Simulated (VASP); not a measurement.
# BiMo3 (I4/mmm) in VASP: a series of runs, part 2 of 2

VASP 6.6.1. Earlier steps stand in the parts before.

### Step 3. Relaxation of cell and atoms, PBE

The input, INCAR:

```
ALGO     = Fast           # electronic algorithm
EDIFF    = 1E-6           # SCF threshold, eV
EDIFFG   = -0.01          # ionic threshold
ENCUT    = 600            # plane-wave cutoff, eV
GGA      = PE             # functional
IBRION   = 2              # ionic algorithm
ISIF     = 3              # what is computed and relaxed
ISMEAR   = 0              # smearing method
KPAR     = 2            
LASPH    = T              # aspherical terms in the spheres
LCHARG   = F              # write CHGCAR
LREAL    = F              # projectors in reciprocal space
LWAVE    = F              # write WAVECAR
NELM     = 60             # most SCF steps
NSW      = 100            # ionic steps
PREC     = Accurate       # precision mode
SIGMA    = 0.1            # smearing width, eV
```

The input, KPOINTS:

```
k-points
0
Gamma
  16 16 16
```

The input, POSCAR:

```
BiMo3
1.0
   -1.9768625590      1.9768625590      4.5187103479
    1.9768625590     -1.9768625590      4.5187103479
    1.9768625590      1.9768625590     -4.5187103479
Bi Mo
1 3
Direct
    0.0000000000      0.0000000000      0.0000000000
    0.5000000000      0.5000000000      0.0000000000
    0.2500000000      0.7500000000      0.5000000000
    0.7500000000      0.2500000000      0.5000000000
```

Potentials or basis: VASP PAW PBE potentials, release 64 (Bi_d, Mo_sv).

Launch:

```sh
$ cat potpaw_PBE.64/Bi_d/POTCAR potpaw_PBE.64/Mo_sv/POTCAR > POTCAR
$ mpirun -np 2 vasp_std > vasp.out
```

OUTCAR:

```text
EDIFF = 1E-6
   EDIFFG = -0.01
   ENCUT = 600
   GGA = PE
   IBRION = 2
   ISIF = 3
   ISMEAR = 0
   LASPH = T
   LREAL = F
   NELM = 60
   NSW = 100
   PREC = Accurate

 ion  position               nearest neighbor table
   1  0.000  0.000  0.000-   2 2.80   2 2.80   2 2.80   2 2.80   4 3.00   3 3.00   4 3.00   3 3.00
                             4 3.00   4 3.00   3 3.00   3 3.00
   2  0.500  0.500  0.000-   1 2.80   1 2.80   1 2.80   1 2.80   4 3.00   3 3.00   4 3.00   3 3.00
                             3 3.00   3 3.00   4 3.00   4 3.00
   3  0.250  0.750  0.500-   4 2.80   4 2.80   4 2.80   4 2.80   2 3.00   1 3.00   2 3.00   1 3.00
                             1 3.00   1 3.00   2 3.00   2 3.00
   4  0.750  0.250  0.500-   3 2.80   3 2.80   3 2.80   3 2.80   2 3.00   1 3.00   2 3.00   1 3.00
                             2 3.00   2 3.00   1 3.00   1 3.00

  LATTYP: Found a body centered tetragonal cell.
 ALAT       =     3.9537251180
 C/A-ratio  =     2.2857989430

  Lattice vectors:

 A1 = (  -1.9768625590,   1.9768625590,   4.5187103479)
 A2 = (   1.9768625590,  -1.9768625590,   4.5187103479)
 A3 = (   1.9768625590,   1.9768625590,  -4.5187103479)

Analysis of symmetry for initial positions (statically):
=====================================================================
 Subroutine PRICEL returns:
 Original cell was already a primitive cell.

 Routine SETGRP: Setting up the symmetry group for a
 body centered tetragonal supercell.

 Subroutine GETGRP returns: Found 16 space group operations
 (whereof 16 operations were pure point group operations)
 out of a pool of 16 trial point group operations.

The static configuration has the point symmetry D_4h.

Analysis of symmetry for dynamics (positions and initial velocities):
=====================================================================
 Subroutine PRICEL returns:
 Original cell was already a primitive cell.

 Routine SETGRP: Setting up the symmetry group for a
 body centered tetragonal supercell.

 Subroutine GETGRP returns: Found 16 space group operations
 (whereof 16 operations were pure point group operations)
 out of a pool of 16 trial point group operations.

The dynamic configuration has the point symmetry D_4h.

 Subroutine INISYM returns: Found 16 space group operations
 (whereof 16 operations are pure point group operations),
 and found     1 'primitive' translations

----------------------------------------------------------------------------------------

                                     Primitive cell

  volume of cell :      70.6362

  direct lattice vectors                    reciprocal lattice vectors
    -1.976862559  1.976862559  4.518710348     0.000000000  0.252926031  0.110651040
     1.976862559 -1.976862559  4.518710348     0.252926031  0.000000000  0.110651040
     1.976862559  1.976862559 -4.518710348     0.252926031  0.252926031  0.000000000

  length of vectors
     5.313634760  5.313634760  5.313634760     0.276071059  0.276071059  0.357691423

  position of ions in fractional coordinates (direct lattice)
     0.000000000  0.000000000  0.000000000
     0.500000000  0.500000000  0.000000000
     0.250000000  0.750000000  0.500000000
     0.750000000  0.250000000  0.500000000

  ion indices of the primitive-cell ions
   primitive index   ion index
[... 58 lines left out ...]
   k-points           NKPTS =    349   k-points in BZ     NKDIM =    349   number of bands    NBANDS=     34
   number of dos      NEDOS =    301   number of ions     NIONS =      4
   total plane-waves  NPLWV =  74088
   dimension x,y,z NGX =    42 NGY =   42 NGZ =   42
   dimension x,y,z NGXF=    84 NGYF=   84 NGZF=   84
   ions per type =               1   3
   NGX,Y,Z   is equivalent  to a cutoff of  13.14, 13.14, 13.14 a.u.
   NGXF,Y,Z  is equivalent  to a cutoff of  26.28, 26.28, 26.28 a.u.
 SYSTEM =  unknown system
   PREC   = accura    normal or accurate (medium, high low for compatibility)
   ISTART =      0    job   : 0-new  1-cont  2-samecut
   ICHARG =      2    charge: 1-file 2-atom 10-const
   ISPIN  =      1    spin polarized calculation?
   LNONCOLLINEAR =      F non collinear calculations
   LSORBIT =      F    spin-orbit coupling
   LASPH  =      T    aspherical Exc in radial PAW
   ENCUT  =  600.0 eV  44.10 Ry    6.64 a.u.  10.61 10.61 10.61*2*pi/ulx,y,z
   NELM   =     60;   NELMIN=  2; NELMDL= -5     # of ELM steps
   EDIFF  = 0.1E-05   stopping-criterion for ELM
   LREAL  =      F    real-space projection
   EDIFFG = -.1E-01   stopping-criterion for IOM
   NSW    =    100    number of steps for IOM
   IBRION =      2    ionic relax: 0-MD 1-quasi-New 2-CG
   NFREE  =      1    steps in history (QN), initial steepest desc. (CG)
   ISIF   =      3    stress and relaxation
   ISYM   =      2    0-nonsym 1-usesym 2-fastsym
   POTIM  = 0.5000    time-step for ionic-motion
   TEBEG  =    0.0;   TEEND  =   0.0 temperature during run
   PSTRESS=    0.0 pullay stress
   NELECT =      57.0000    total number of electrons
   NUPDOWN=      -1.0000    fix difference up-down
   EMIN   =  10.00;   EMAX   =-10.00  energy-range for DOS
   EFERMI =   0.00;   METHOD = LEGACY
   ISMEAR =     0;   SIGMA  =   0.10  broadening in eV -4-tet -1-fermi 0-gaus
   EFERMI_NEDOS =   21; number of points for ismear=-14 and -15
   IALGO  =     68    algorithm
   IMIX   =      4    mixing-type and parameters
     AMIX     =   0.40;   BMIX     =  1.00
     AMIX_MAG =   1.60;   BMIX_MAG =  1.00
  volume/ion in A,a.u.               =      17.66       119.17
  Fermi-wavevector in a.u.,A,eV,Ry     =   1.524137  2.880201 31.606241  2.322993
  Thomas-Fermi vector in A             =   2.632485
   LORBIT       =      0    0 simple, 1 ext, 2 COOP (PROOUT), +10 PAW based schemes
   GGA     = PE    functional components
   LHFCALC =     F    Hartree Fock is set to
   AEXX    =    0.0000 exact exchange contribution
   IVDW    =     0    specifies the selected vdW correction
   LEPSILON=     F    determine dielectric tensor
   LRPA    =     F    only Hartree local field effects (RPA)
 conjugate gradient relaxation of ions
 non-spin polarized calculation
 RMM-DIIS sequential band-by-band and
 Gauss-broadening in eV      SIGMA  =   0.10
  energy-cutoff  :      600.00
  volume of cell :       70.64
 maximum number of plane-waves:      2373
   NGX = 21   NGY = 21   NGZ = 21

--------------------------------------- Ionic step        1  -------------------------------------------

 number of electron      57.0000006 magnetization

 Free energy of the ion-electron system (eV)
  ---------------------------------------------------
  ext. energy  EPLUGINS =         0.00000000
  ---------------------------------------------------
  free energy    TOTEN  =       -34.16097834 eV

  energy without entropy =      -34.14140899  energy(sigma->0) =      -34.15119366

------------------------ aborting loop because EDIFF is reached ----------------------------------------

  FORCE on cell =-STRESS in cart. coord.  units (eV):
  Direction    XX          YY          ZZ          XY          YZ          ZX
  --------------------------------------------------------------------------------------
  -------------------------------------------------------------------------------------
  Total        0.1320427      0.1320427      0.1504162      0.0000000      0.0000000      0.0000000
  in kB        2.9950048      2.9950048      3.4117534      0.0000000      0.0000000      0.0000000
  external PRESSURE =       3.1339210 kB  Pullay stress =       0.0000000 kB
[... 63 lines left out ...]
--------------------------------------- Ionic step        3  -------------------------------------------

 number of electron      57.0000006 magnetization

 Free energy of the ion-electron system (eV)
  ---------------------------------------------------
  ext. energy  EPLUGINS =         0.00000000
  ---------------------------------------------------
  free energy    TOTEN  =       -34.16110185 eV

  energy without entropy =      -34.14148173  energy(sigma->0) =      -34.15129179

 E-fermi :  12.2419     XC(G=0): -12.8201

 val. band max:       12.2381323326   @ k =   0.3750   0.3750   0.0625
 cond. band min:      12.2426041478   @ k =   0.1875   0.1875   0.0625
 fundamental gap:      0.0044718152
 Fermi energy:        12.2419421964

 k-point     1 :       0.0000    0.0000    0.0000
  band No.  band energies     occupation
      1     -48.8001      2.00000
      2     -48.6190      2.00000
      3     -48.5536      2.00000
      4     -23.1255      2.00000
      5     -23.1255      2.00000
      6     -23.1240      2.00000
[... 877 lines left out ...]
     33      14.0074      0.00000
     34      14.7630      0.00000

 [... further k-points ...]

------------------------ aborting loop because EDIFF is reached ----------------------------------------

  FORCE on cell =-STRESS in cart. coord.  units (eV):
  Direction    XX          YY          ZZ          XY          YZ          ZX
  --------------------------------------------------------------------------------------
  -------------------------------------------------------------------------------------
  Total        0.0072299      0.0072299      0.0379730      0.0000000     -0.0000000      0.0000000
  in kB        0.1637135      0.1637135      0.8598578      0.0000000     -0.0000000      0.0000000
  external PRESSURE =       0.3957616 kB  Pullay stress =       0.0000000 kB
[... 19 lines left out ...]
  FREE ENERGIE OF THE ION-ELECTRON SYSTEM (eV)
  ---------------------------------------------------
  free  energy   TOTEN  =       -34.1611018543 eV

  energy  without entropy=      -34.1414817343  energy(sigma->0) =      -34.15129179

 reached required accuracy - stopping structural energy minimisation
```

It took 16 min on 2 MPI ranks of Intel Xeon 6975P-C (Granite Rapids), shared host; peak memory 0.91 GiB.

Results:

```
Free energy                           : -34.1611 eV
Relaxed volume                        : 17.69 Å³/atom
Relaxed cell                          : a = 5.317 Å, b = 5.317 Å, c = 5.317 Å, α = 136.32°, β = 136.32°, γ = 63.49°
Space group after relaxing (to 0.1 Å) : I4/mmm (No. 139)
Energy gained by relaxing             : 0.0 meV/atom
Ionic steps                           : 3
Pressure after relaxing               : 0.0 GPa
Band gap on the k mesh                : zero (an odd number of electrons rules out a gap without spin polarisation)
```

The path:
| step | energy change (eV) | largest force (eV/Å) | pressure (GPa) | volume (Å³) |
| --- | --- | --- | --- | --- |
| 1 | 0.0000 | 0.0000 | 0.31 | 70.64 |
| 2 | 0.0003 | 0.0000 | -0.61 | 70.99 |
| 3 | -0.0001 | 0.0000 | 0.04 | 70.76 |

Final structure:
```
Bi Mo
1.0
    -1.97792    1.97792    4.52147
     1.97792   -1.97792    4.52147
     1.97792    1.97792   -4.52147
Bi Mo
1 3
Direct
  0.00000 0.00000 0.00000
  0.50000 0.50000 0.00000
  0.25000 0.75000 0.50000
  0.75000 0.25000 0.50000
```

Caveat: spin-orbit coupling is left out, which moves the levels of the heavy elements.
